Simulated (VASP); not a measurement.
Wanted: the native input for a VASP 6.6.1 run.

* Task: relaxation of cell and atoms
* Functional: PBE
* Potentials or basis: VASP PAW PBE potentials, release 64 (Mg_sv, O)
* Cutoff: 840 eV
* k mesh: 8 × 8 × 8
* Occupations: gaussian, width 0.01 eV
* Spin: no spin polarisation
* Target pressure: 93.5 GPa
* Dipole correction: no
* Further INCAR settings: ALGO = Normal; EDIFF = 1e-07; IBRION = 2; EDIFFG = -0.002; NSW = 80; ISIF = 3

The structure of MgO2 lies in POSCAR:

```
MgO2
1.0
   -2.0093401352      2.0093401352      2.3807203008
    2.0093401352     -2.0093401352      2.3807203008
    2.0093401352      2.0093401352     -2.3807203008
Mg O
2 4
Direct
    0.2500000000      0.2500000000      0.0000000000
    0.7500000000      0.7500000000      0.0000000000
    0.1239132436      0.6239132436      0.7478264872
    0.6239132436      0.8760867564      0.5000000000
    0.8760867564      0.3760867564      0.2521735128
    0.3760867564      0.1239132436      0.5000000000
```

One way to write it, as run:

INCAR

```
SYSTEM = MgO2
PREC     = Accurate       ! precision mode
ENCUT    = 840            ! plane-wave cutoff, eV
EDIFF    = 1E-7           ! SCF threshold, eV
ISMEAR   = 0              ! smearing method
SIGMA    = 0.01           ! smearing width, eV
LREAL    = .False.        ! projectors in reciprocal space
LASPH    = .True.         ! aspherical terms in the spheres
NELM     = 120            ! most SCF steps
ALGO     = Normal         ! electronic algorithm
ISIF     = 3              ! what is computed and relaxed
LWAVE    = .False.        ! write WAVECAR
LCHARG   = .False.        ! write CHGCAR
GGA      = PE             ! functional
IBRION   = 2              ! ionic algorithm
NSW      = 80             ! ionic steps
EDIFFG   = -0.002         ! ionic threshold
PSTRESS  = 935.0        
GGA_COMPAT= .False.      
NELMIN   = 4
```

KPOINTS

```
regular mesh
0
Gamma
  8 8 8
  0 0 0
```

Potentials or basis: VASP PAW PBE potentials, release 64 (Mg_sv, O).

Run with:

```console
$ cat potpaw_PBE.64/Mg_sv/POTCAR potpaw_PBE.64/O/POTCAR > POTCAR
$ mpirun -np 1 vasp_std > vasp.out
```

Results of the run:

```
Relaxed volume                                             : 6.42 Å³/atom
Relaxed cell                                               : a = 3.710 Å, b = 3.710 Å, c = 3.710 Å, α = 114.35°, β = 114.35°, γ = 100.10°
Space group after relaxing (to 0.1 Å)                      : I4/mcm (No. 140)
Energy change on relaxing (the run minimises the enthalpy) : -7.7 meV/atom
Ionic steps                                                : 8
Pressure after relaxing                                    : 93.5 GPa
Band gap on the k mesh                                     : 3.68 eV (least direct gap 4.65 eV)
```

Caveat: the cell is relaxed towards a set pressure, so the run minimises the enthalpy, not the energy.

Wall time 7.4 min on 1 thread of Intel(R) Xeon(R) Platinum 8259CL CPU @ 2.50GHz (Skylake/Cascade Lake) (shared host), peak memory 0.26 GiB.
